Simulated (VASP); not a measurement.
Wanted: the native input for a VASP 6.6.1 run.

```
Task                   : relaxation of cell and atoms
Functional             : PBE
Potentials or basis    : VASP PAW PBE potentials, release 64 (Hf_pv, Pd, Se)
Cutoff                 : 500 eV
k mesh                 : 8 × 8 × 8
Occupations            : gaussian, width 0.1 eV
Spin                   : no spin polarisation
Dipole correction      : no
Further INCAR settings : ALGO = Normal; EDIFF = 1e-07; IBRION = 2; EDIFFG = -0.01; NSW = 100; ISIF = 3
```

The structure of HfPdSe4 lies in POSCAR:

```
HfPdSe4
1.0
   -3.0857877099      3.0857877099      3.1683128244
    3.0857877099     -3.0857877099      3.1683128244
    3.0857877099      3.0857877099     -3.1683128244
Hf Pd Se
1 1 4
Direct
    0.5000000000      0.5000000000      0.0000000000
    0.0000000000      0.0000000000      0.0000000000
    0.9191040815      0.4191040815      0.8382081631
    0.5808959185      0.0808959185      0.1617918369
    0.0808959185      0.9191040815      0.5000000000
    0.4191040815      0.5808959185      0.5000000000
```

The cell was generated, and may not be a known phase.

These files were run (other wordings do the same):

INCAR

```
SYSTEM = HfPdSe4
PREC     = Accurate       ! precision mode
ENCUT    = 500            ! plane-wave cutoff, eV
EDIFF    = 1E-7           ! SCF threshold, eV
ISMEAR   = 0              ! smearing method
SIGMA    = 0.1            ! smearing width, eV
LREAL    = .FALSE.        ! projectors in reciprocal space
LASPH    = .TRUE.         ! aspherical terms in the spheres
NELM     = 120            ! most SCF steps
ALGO     = Normal         ! electronic algorithm
ISIF     = 3              ! what is computed and relaxed
LWAVE    = .FALSE.        ! write WAVECAR
LCHARG   = .FALSE.        ! write CHGCAR
GGA      = PE             ! functional
IBRION   = 2              ! ionic algorithm
NSW      = 100            ! ionic steps
EDIFFG   = -0.01          ! ionic threshold
GGA_COMPAT= .FALSE.      
NELMIN   = 4
```

KPOINTS

```
regular mesh
0
G
  8 8 8
  0 0 0
```

Potentials or basis: VASP PAW PBE potentials, release 64 (Hf_pv, Pd, Se).

Launch:

```bash
$ cat potpaw_PBE.64/Hf_pv/POTCAR potpaw_PBE.64/Pd/POTCAR potpaw_PBE.64/Se/POTCAR > POTCAR
$ mpirun -np 1 vasp_std > vasp.out
```

It gave:

The relaxed volume is 20.07 Å³/atom, the relaxed cell is a = 5.389 Å, b = 5.389 Å, c = 5.389 Å, α = 110.12°, β = 110.12°, γ = 108.19° and the space group after relaxing (to 0.1 Å) is I422 (No. 97). The energy gained by relaxing is 0.1 meV/atom, the ionic steps are 4 and the pressure after relaxing is 0.0 GPa. The largest force after relaxing is 0.009 eV/Å and the band gap on the k mesh is zero (bands 22 and 23 overlap by 1.29 eV).

Caveat: spin-orbit coupling is left out, which moves the levels of the heavy elements.

Wall time 5.8 min on 1 thread of Oxide Virtual Turin-like Processor, on a shared host, peak memory 0.34 GiB.
